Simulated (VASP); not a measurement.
ZrO2: electric field gradients with PBEsol

Crystal: ZrO2.

```xyz
6
Lattice="3.4882 0.0000 0.0000 0.0000 3.4882 0.0000 0.0000 0.0000 5.1770" Properties=species:S:1:pos:R:3 pbc="T T T"
Zr    0.0000    0.0000    0.0000
Zr    1.7441    1.7441    2.5885
O     0.0000    1.7441    1.0509
O     0.0000    1.7441    3.6394
O     1.7441    0.0000    1.5376
O     1.7441    0.0000    4.1261
```

This cell differs from its parent crystal: equal xx and yy strain of -3 %.

```yaml
Program: VASP 6.6.1
Task: electric field gradients
Functional: PBEsol
Potentials_or_basis: VASP PAW PBE potentials, release 64 (Zr_sv, O)
Cutoff: 520 eV
k_mesh: 6 × 6 × 4
Occupations: fermi-dirac, width 0.01 eV
Spin: no spin polarisation
Dipole_correction: no
Further_INCAR_settings: ALGO = Normal; EDIFF = 1e-08; NBANDS = 33
```

```
Pressure                                : 15.9 GPa
Largest force                           : 0.197 eV/Å
Band gap on the k mesh                  : 4.21 eV (least direct gap 4.34 eV)
Largest electric field gradient by atom : Zr +38.2; O -13.8 V/Å²
```

Forces on the atoms (eV/Å):
```
Zr   0.000  0.000  0.000
Zr   0.000  0.000  0.000
O    0.000  0.000  0.197
O    0.000  0.000  0.197
O    0.000  0.000 -0.197
O    0.000  0.000 -0.197
```

Stress tensor (GPa, compression positive):
```
19.90  0.00  0.00
 0.00 19.90  0.00
 0.00  0.00  7.80
```

Levels at points of the mesh, in eV from the valence-band top:
```tsv
k point	band 21	band 22	band 23	band 24	band 25	band 26	band 27	band 28
(0.00, 0.00, 0.00)	-0.96	-0.43	-0.13	-0.13	4.21	4.60	5.20	5.51
(0.50, 0.00, 0.00)	-1.63	-1.63	-0.35	-0.35	4.66	4.66	5.60	5.60
(0.50, 0.50, 0.00)	-1.13	-1.13	-0.32	-0.32	5.35	5.35	5.53	5.53
(0.00, 0.00, 0.50)	-0.48	-0.48	-0.05	-0.05	4.80	4.80	5.28	5.28
(0.50, 0.00, 0.50)	-1.42	-1.42	-1.01	-1.01	4.71	4.71	4.92	4.92
(0.50, 0.50, 0.50)	-1.38	-1.38	0.00	0.00	5.55	5.55	5.67	5.67
```

Electric field gradients, principal values (V/Å²):
```csv
atom,least,middle,greatest (by size)
1 Zr,-19.116,-19.116,38.232
2 Zr,-19.116,-19.116,38.232
3 O,4.236,9.610,-13.846
4 O,4.236,9.610,-13.846
5 O,4.236,9.610,-13.846
6 O,4.236,9.610,-13.846
```

Run time: 110 s on 1 thread of Intel Xeon 8259CL (shared host), peak memory 0.2 GiB.

Caveat: the cell differs from its parent crystal (equal xx and yy strain of -3 %); the stress differs along the axes, from 8 to 20 GPa; without QUAD_EFG the Cq values of the log hold for a quadrupole moment of 1 mb, not for the nuclei; the PAW data sets were made with another functional, which shifts forces and pressure a little. A k mesh can miss the band edges.
